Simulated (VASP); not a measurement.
# Ba2SO (P4/mmm) in VASP: a series of runs

The runs below take Ba2SO through single point, with PBE, HSE06, PBE0.

All numbers are computed with VASP 6.6.1; they aren't measurements. Logs are shortened: lines on timing, memory, paths and dates and some standing lists are left out, and cuts for length are marked.

## 1. The cell of the first run

Symmetry: P4/mmm, No. 123, tetragonal system. Conventional cell: a = 4.293 Å, b = 4.293 Å, c = 6.078 Å, α = 90.00°, β = 90.00°, γ = 90.00°. O (site symmetry 4/mmm) has 6 Ba at 3.04 Å within 4.0 Å. Ba (site symmetry 4/mmm) has 4 S at 3.04 Å and 2 O at 3.04 Å within 4.0 Å. Within 4.0 Å of Ba (site symmetry 4/mmm) lie 4 O at 3.04 Å and 2 S at 3.04 Å. S (site symmetry 4/mmm) has 6 Ba at 3.04 Å within 4.0 Å.

## 2. Single point, PBE, non-collinear spin, zero start, spin-orbit coupling

INCAR reads:

```
SYSTEM = Ba2SO
ALGO     = Normal         ! electronic algorithm
EDIFF    = 1E-6           ! SCF threshold, eV
ENCUT    = 520            ! plane-wave cutoff, eV
GGA      = PE             ! functional
GGA_COMPAT= .False.      
ISIF     = 2              ! what is computed and relaxed
ISMEAR   = 0              ! smearing method
KPAR     = 2            
LASPH    = .True.         ! aspherical terms in the spheres
LCHARG   = .False.        ! write CHGCAR
LORBIT   = 11             ! projections on sites
LORBMOM  = .True.       
LREAL    = .False.        ! projectors in reciprocal space
LSORBIT  = .True.         ! spin-orbit coupling
LWAVE    = .False.        ! write WAVECAR
MAGMOM   = 0 0 0 0 0 0 0 0 0 0 0 0 ! initial moments
NBANDS   = 46             ! bands
NELM     = 150            ! most SCF steps
PREC     = Accurate       ! precision mode
SIGMA    = 0.01           ! smearing width, eV
```

KPOINTS reads:

```
k-points
0
Gamma
  6 6 4
  0 0 0
```

POSCAR reads:

```
Ba2SO
1.0
    4.2930151437      0.0000000000      0.0000000000
    0.0000000000      4.2930151437      0.0000000000
    0.0000000000      0.0000000000      6.0775336384
O Ba S
1 2 1
Direct
    0.0000000000      0.0000000000      0.0000000000
    0.0000000000      0.0000000000      0.5000000000
    0.5000000000      0.5000000000      0.0000000000
    0.5000000000      0.5000000000      0.5000000000
```

Potentials or basis: VASP PAW PBE potentials, release 64 (O, Ba_sv, S).

Run with:

```sh
> cat potpaw_PBE.64/O/POTCAR potpaw_PBE.64/Ba_sv/POTCAR potpaw_PBE.64/S/POTCAR > POTCAR
> mpirun -np 2 vasp_ncl > vasp.out
```

OUTCAR:

```text
SYSTEM = Ba2SO
   EDIFF = 1E-6
   ENCUT = 520
   GGA = PE
   ISIF = 2
   ISMEAR = 0
   LASPH = .True.
   LORBIT = 11
   LREAL = .False.
   LSORBIT = .True.
   NELM = 150
   PREC = Accurate

 ion  position               nearest neighbor table
   1  0.000  0.000  0.000-   3 3.04   3 3.04   3 3.04   3 3.04   2 3.04   2 3.04
   2  0.000  0.000  0.500-   4 3.04   4 3.04   4 3.04   4 3.04   1 3.04   1 3.04   3 4.30   3 4.30
                             3 4.30   3 4.30   3 4.30   3 4.30   3 4.30   3 4.30
   3  0.500  0.500  0.000-   1 3.04   1 3.04   1 3.04   1 3.04   4 3.04   4 3.04   2 4.30   2 4.30
                             2 4.30   2 4.30   2 4.30   2 4.30   2 4.30   2 4.30
   4  0.500  0.500  0.500-   2 3.04   2 3.04   2 3.04   2 3.04   3 3.04   3 3.04

  LATTYP: Found a simple tetragonal cell.
 ALAT       =     4.2930151437
 C/A-ratio  =     1.4156795248

  Lattice vectors:

 A1 = (   4.2930151437,   0.0000000000,   0.0000000000)
 A2 = (   0.0000000000,   4.2930151437,   0.0000000000)
 A3 = (   0.0000000000,   0.0000000000,   6.0775336384)

Analysis of symmetry for initial positions (statically):
=====================================================================
 Subroutine PRICEL returns:
 Original cell was already a primitive cell.

 Routine SETGRP: Setting up the symmetry group for a
 simple tetragonal supercell.

 Subroutine GETGRP returns: Found 16 space group operations
 (whereof 16 operations were pure point group operations)
 out of a pool of 16 trial point group operations.

The static configuration has the point symmetry D_4h.

Analysis of symmetry for dynamics (positions and initial velocities):
=====================================================================
 Subroutine PRICEL returns:
 Original cell was already a primitive cell.

 Routine SETGRP: Setting up the symmetry group for a
 simple tetragonal supercell.

 Subroutine GETGRP returns: Found 16 space group operations
 (whereof 16 operations were pure point group operations)
 out of a pool of 16 trial point group operations.

The dynamic configuration has the point symmetry D_4h.

Analysis of structural, dynamic, and magnetic symmetry:
=====================================================================
 Subroutine PRICEL returns:
 Original cell was already a primitive cell.

 Routine SETGRP: Setting up the symmetry group for a
 simple tetragonal supercell.

 Subroutine GETGRP returns: Found 16 space group operations
 (whereof 16 operations were pure point group operations)
 out of a pool of 16 trial point group operations.

The overall configuration has the point symmetry D_4h.

 Subroutine INISYM returns: Found 16 space group operations
 (whereof 16 operations are pure point group operations),
 and found     1 'primitive' translations

----------------------------------------------------------------------------------------

                                     Primitive cell

  volume of cell :     112.0088

  direct lattice vectors                    reciprocal lattice vectors
     4.293015144  0.000000000  0.000000000     0.232936518  0.000000000  0.000000000
     0.000000000  4.293015144  0.000000000     0.000000000  0.232936518  0.000000000
     0.000000000  0.000000000  6.077533638     0.000000000  0.000000000  0.164540430

  length of vectors
     4.293015144  4.293015144  6.077533638     0.232936518  0.232936518  0.164540430

  position of ions in fractional coordinates (direct lattice)
     0.000000000  0.000000000  0.000000000
     0.000000000  0.000000000  0.500000000
     0.500000000  0.500000000  0.000000000
     0.500000000  0.500000000  0.500000000

  ion indices of the primitive-cell ions
   primitive index   ion index
                 1           1
                 2           2
                 3           3
                 4           4

----------------------------------------------------------------------------------------

 KPOINTS: k-points

[... 114 lines left out ...]
  ---------------------------------------------------
  free energy    TOTEN  =       -21.61653343 eV

  energy without entropy =      -21.61653343  energy(sigma->0) =      -21.61653343

 E-fermi :   1.8214     XC(G=0):  -8.8472

 val. band max:        1.7738588886   @ k =   0.0000   0.0000   0.0000
 cond. band min:       3.3045949088   @ k =   0.0000   0.0000   0.0000
 fundamental gap:      1.5307360202
 Fermi energy:         1.8213962297

 k-point     1 :       0.0000    0.0000    0.0000
  band No.  band energies     occupation
      1     -24.6512      1.00000
      2     -24.6512      1.00000
      3     -24.5330      1.00000
      4     -24.5330      1.00000
      5     -12.7982      1.00000
      6     -12.7982      1.00000
[... 1117 lines left out ...]
     43       7.9386      0.00000
     44       7.9386      0.00000

 [... further k-points ...]

 [bands above 44 left out]

------------------------ aborting loop because EDIFF is reached ----------------------------------------

  FORCE on cell =-STRESS in cart. coord.  units (eV):
  Direction    XX          YY          ZZ          XY          YZ          ZX
  --------------------------------------------------------------------------------------
  -------------------------------------------------------------------------------------
  Total        0.8116059      0.8116059      0.8138355      0.0000000     -0.0000000      0.0000000
  in kB       11.6092345     11.6092345     11.6411259      0.0000000     -0.0000000      0.0000000
  external PRESSURE =      11.6198649 kB  Pullay stress =       0.0000000 kB

 VOLUME and BASIS-vectors are now :
 -----------------------------------------------------------------------------
  energy-cutoff  :      520.00
  volume of cell :      112.01
      direct lattice vectors                 reciprocal lattice vectors
     4.293015144  0.000000000  0.000000000     0.232936518  0.000000000  0.000000000
     0.000000000  4.293015144  0.000000000     0.000000000  0.232936518  0.000000000
     0.000000000  0.000000000  6.077533638     0.000000000  0.000000000  0.164540430

 POSITION                                       TOTAL-FORCE (eV/Angst)
 -----------------------------------------------------------------------------------
      0.00000      0.00000      0.00000         0.000000      0.000000      0.000000
      0.00000      0.00000      3.03877         0.000000      0.000000      0.000000
      2.14651      2.14651      0.00000         0.000000      0.000000      0.000000
      2.14651      2.14651      3.03877         0.000000      0.000000      0.000000
 -----------------------------------------------------------------------------------
    total drift:                                0.000000     -0.000000     -0.000000

  FREE ENERGIE OF THE ION-ELECTRON SYSTEM (eV)
  ---------------------------------------------------
  free  energy   TOTEN  =       -21.6165334264 eV

  energy  without entropy=      -21.6165334264  energy(sigma->0) =      -21.61653343

 orbital moment (x)

 # of ion     p       d       tot
 ----------------------------------------
  1        -0.000   0.000  -0.000
  2        -0.000   0.000   0.000
  3         0.000  -0.000  -0.000
  4        -0.000   0.000  -0.000
 ----------------------------------------
           -0.000  -0.000  -0.000

 orbital moment (y)

 # of ion     p       d       tot
 ----------------------------------------
  1         0.000   0.000   0.000
  2        -0.000   0.000   0.000
  3        -0.000   0.000   0.000
  4         0.000   0.000   0.000
 ----------------------------------------
            0.000   0.000   0.000

 orbital moment (z)

 # of ion     p       d       tot
 ----------------------------------------
  1         0.000   0.000   0.000
  2         0.000   0.000   0.000
  3         0.000   0.000   0.000
  4         0.000   0.000   0.000
 ----------------------------------------
            0.000   0.000   0.000

 Spin-Orbit-Coupling matrix elements

 Ion:    1  E_soc:     -0.0005130
 l=   1
     0.0000000    -0.0000846    -0.0000873
    -0.0000846     0.0000000    -0.0000846
    -0.0000873    -0.0000846     0.0000000
 l=   2
     0.0000000     0.0000000     0.0000000     0.0000000     0.0000000
     0.0000000     0.0000000     0.0000000     0.0000000     0.0000000
     0.0000000     0.0000000     0.0000000     0.0000000     0.0000000
     0.0000000     0.0000000     0.0000000     0.0000000     0.0000000
     0.0000000     0.0000000     0.0000000     0.0000000     0.0000000
 l=   3
     0.0000000     0.0000000     0.0000000     0.0000000     0.0000000     0.0000000     0.0000000
     0.0000000     0.0000000     0.0000000     0.0000000     0.0000000     0.0000000     0.0000000
     0.0000000     0.0000000     0.0000000     0.0000000     0.0000000     0.0000000     0.0000000
     0.0000000     0.0000000     0.0000000     0.0000000     0.0000000     0.0000000     0.0000000
[... 49 lines left out ...]
 l=   2
     0.0000000     0.0000000     0.0000000     0.0000000     0.0000000
     0.0000000     0.0000000     0.0000000     0.0000000     0.0000000
     0.0000000     0.0000000     0.0000000     0.0000000     0.0000000
     0.0000000     0.0000000     0.0000000     0.0000000     0.0000000
     0.0000000     0.0000000     0.0000000     0.0000000     0.0000000
 l=   3
     0.0000000     0.0000000     0.0000000     0.0000000     0.0000000     0.0000000     0.0000000
     0.0000000     0.0000000     0.0000000     0.0000000     0.0000000     0.0000000     0.0000000
     0.0000000     0.0000000     0.0000000     0.0000000     0.0000000     0.0000000     0.0000000
     0.0000000     0.0000000     0.0000000     0.0000000     0.0000000     0.0000000     0.0000000
     0.0000000     0.0000000     0.0000000     0.0000000     0.0000000     0.0000000     0.0000000
     0.0000000     0.0000000     0.0000000     0.0000000     0.0000000     0.0000000     0.0000000
     0.0000000     0.0000000     0.0000000     0.0000000     0.0000000     0.0000000     0.0000000

 total charge

# of ion       s       p       d       tot
------------------------------------------
    1        1.558   3.287   0.000   4.845
    2        2.016   5.622   0.320   7.958
    3        2.009   5.614   0.269   7.892
    4        1.326   2.490   0.000   3.816
--------------------------------------------------
tot          6.909  17.013   0.588  24.510

 magnetization (x)

# of ion       s       p       d       tot
------------------------------------------
    1        0.000   0.000   0.000   0.000
    2        0.000  -0.000  -0.000  -0.000
    3        0.000   0.000   0.000   0.000
    4        0.000   0.000   0.000   0.000
--------------------------------------------------
tot          0.000  -0.000  -0.000  -0.000

 magnetization (y)

# of ion       s       p       d       tot
------------------------------------------
    1        0.000   0.000   0.000   0.000
    2        0.000  -0.000   0.000   0.000
    3        0.000   0.000   0.000   0.000
    4        0.000   0.000   0.000   0.000
--------------------------------------------------
tot          0.000  -0.000   0.000   0.000

 magnetization (z)

# of ion       s       p       d       tot
------------------------------------------
    1        0.000   0.000   0.000   0.000
    2        0.000   0.000   0.000   0.000
    3       -0.000   0.000   0.000  -0.000
    4        0.000   0.000   0.000   0.000
--------------------------------------------------
tot         -0.000   0.000   0.000   0.000
```

It took 92 s on 2 MPI ranks of Intel Xeon 6975P-C (Granite Rapids), shared host; peak memory 0.53 GiB.

Results:

| Item | Value |
| --- | --- |
| Free energy | -21.6165 eV |
| Pressure | 1.2 GPa |
| Net moment | 0.00 μB per cell |
| Valence electrons inside the program's atomic spheres | O 4.84; Ba 7.96, 7.89; S 3.82 |

Moments on the atoms (μB; x, y, z):
```
O   0.00 0.00 0.00
Ba  0.00 0.00 0.00
Ba  0.00 0.00 0.00
S   0.00 0.00 0.00
```

## 3. Single point, HSE06

POSCAR is that of step 2.

INCAR.step1 reads:

```
  PREC = Accurate
  ENCUT = 520
  EDIFF = 1E-5
  ISMEAR = 0
  SIGMA = 0.01
  LREAL = False
  LASPH = True
  NELM = 100
  ALGO = Normal
  ISIF = 2
  LWAVE = True
  NBANDS = 24
  GGA = PE
  KPAR = 2
```

INCAR.step2 reads:

```
  PREC = Accurate
  ENCUT = 520
  EDIFF = 1E-7
  ISMEAR = 0
  SIGMA = 0.01
  LREAL = False
  LASPH = True
  NELM = 100
  ALGO = Normal
  ISIF = 2
  LWAVE = False
  LCHARG = True
  GGA = PE
  LHFCALC = True
  HFSCREEN = 0.2079
  PRECFOCK = Normal
  LVHAR = True
  NBANDS = 24
  ISTART = 1
  KPAR = 2
```

KPOINTS reads:

```
regular mesh
0
Gamma
  4 4 4
```

Potentials or basis: VASP PAW PBE potentials, release 64 (O, Ba_sv, S).

Run with:

```sh
> cat potpaw_PBE.64/O/POTCAR potpaw_PBE.64/Ba_sv/POTCAR potpaw_PBE.64/S/POTCAR > POTCAR
> cp INCAR.step1 INCAR
> mpirun -np 2 vasp_std > vasp.out
> cp INCAR.step2 INCAR
> mpirun -np 2 vasp_std > vasp.out
```

Wall time 21 min (2 MPI ranks of Intel Xeon 6975P-C (Granite Rapids), shared host); peak memory 0.37 GiB.

Results (log left out):

* Free energy: -24.5358 eV
* Pressure: 0.4 GPa
* Band gap on the k mesh: 2.68 eV

Levels at points of the mesh, in eV from the valence-band top:
```csv
k point,band 12,band 13,band 14,band 15,band 16,band 17,band 18,band 19,band 20,band 21
"(0.00, 0.00, 0.00)",-0.52,-0.52,-0.05,0.00,0.00,2.68,4.01,5.00,5.00,5.27
"(0.50, 0.00, 0.00)",-1.91,-1.04,-0.93,-0.66,-0.22,4.87,6.03,6.03,6.42,6.46
"(0.50, 0.50, 0.00)",-0.71,-0.56,-0.07,-0.07,-0.01,2.83,2.83,6.08,7.16,7.90
"(0.00, 0.00, 0.50)",-0.82,-0.65,-0.65,-0.06,-0.06,3.05,4.37,5.17,6.00,6.13
"(0.50, 0.00, 0.50)",-2.44,-2.02,-1.03,-0.86,-0.74,5.87,6.24,6.81,7.32,7.41
"(0.50, 0.50, 0.50)",-0.87,-0.87,-0.71,-0.20,-0.20,4.69,4.69,5.82,5.82,6.91
```

Caveat: the PAW data sets were made with another functional, which shifts forces and pressure a little; spin-orbit coupling is left out, which moves the levels of the heavy elements. A k mesh can miss the band edges.

## 4. Single point, PBE0

POSCAR is that of step 3.

INCAR.step1 reads:

```
PREC = Accurate ; ENCUT = 520
EDIFF = 1E-5 ; ISMEAR = 0
SIGMA = 0.01 ; LREAL = False
LASPH = True ; NELM = 100
ALGO = Normal ; ISIF = 2
LWAVE = True ; LCHARG = False
GGA = PE ; NBANDS = 24
KPAR = 2
```

INCAR.step2 reads:

```
PREC = Accurate ; ENCUT = 520
EDIFF = 1E-7 ; ISMEAR = 0
SIGMA = 0.01 ; LREAL = False
LASPH = True ; NELM = 100
ALGO = Normal ; ISIF = 2
LWAVE = False ; LCHARG = False
GGA = PE ; LHFCALC = True
AEXX = 0.25 ; PRECFOCK = Normal
ISTART = 1 ; NBANDS = 24
KPAR = 2
```

KPOINTS is that of step 3.

Run with:

```sh
> cat potpaw_PBE.64/O/POTCAR potpaw_PBE.64/Ba_sv/POTCAR potpaw_PBE.64/S/POTCAR > POTCAR
> cp INCAR.step1 INCAR
> mpirun -np 2 vasp_std > vasp.out
> cp INCAR.step2 INCAR
> mpirun -np 2 vasp_std > vasp.out
```

It took 21 min on 2 MPI ranks of Intel Xeon 6975P-C (Granite Rapids), shared host; peak memory 0.27 GiB.

Results (log left out):

```
Free energy            : -25.7087 eV
Pressure               : 0.3 GPa
Band gap on the k mesh : 3.42 eV
```

Levels at points of the mesh, in eV from the valence-band top:
```
           k point  band 12  band 13  band 14  band 15  band 16  band 17  band 18  band 19  band 20  band 21
(0.00, 0.00, 0.00)    -0.50    -0.50    -0.04     0.00     0.00     3.42     4.72     5.77     5.77     6.04
(0.50, 0.00, 0.00)    -1.91    -1.06    -0.92    -0.68    -0.23     5.63     6.79     6.79     7.20     7.21
(0.50, 0.50, 0.00)    -0.70    -0.53    -0.07    -0.07    -0.01     3.57     3.57     6.84     7.94     8.67
(0.00, 0.00, 0.50)    -0.84    -0.63    -0.63    -0.07    -0.07     3.80     5.12     5.91     6.74     6.90
(0.50, 0.00, 0.50)    -2.45    -2.03    -1.05    -0.88    -0.75     6.63     7.01     7.55     8.10     8.15
(0.50, 0.50, 0.50)    -0.86    -0.86    -0.72    -0.21    -0.21     5.44     5.44     6.58     6.58     7.68
```

Caveat: the PAW data sets were made with another functional, which shifts forces and pressure a little; spin-orbit coupling is left out, which moves the levels of the heavy elements.

## 5. The runs side by side

| level | spin | k mesh | grid for exact exchange (PRECFOCK) | share of exact exchange | screening parameter | gap on the mesh (eV) | pressure (GPa) |
| --- | --- | --- | --- | --- | --- | --- | --- |
| PBE | non-collinear, zero start, SOC | 6 × 6 × 4 | - | - | - | - | 1.2 |
| HSE06 | off | 4 × 4 × 4 | Normal | 0.25 | 0.2079 1/Å | 2.68 | 0.4 |
| PBE0 | off | 4 × 4 × 4 | Normal | 0.25 | - | 3.42 | 0.3 |

Alike in all rows: task single point; potentials or basis VASP PAW PBE potentials, release 64 (O, Ba_sv, S); cell as given; cutoff (eV) 520; smearing gaussian 0.01 eV.

The pressure there spans 0.3 GPa (PBE0) to 1.2 GPa (PBE); a positive pressure means that this level wants a larger cell, a negative one a smaller.

Caveats: the PAW data sets were made with another functional, which shifts forces and pressure a little (at least some runs); spin-orbit coupling is left out, which moves the levels of the heavy elements (at least some runs).

Absolute energies hang on the potentials; compare differences alone.
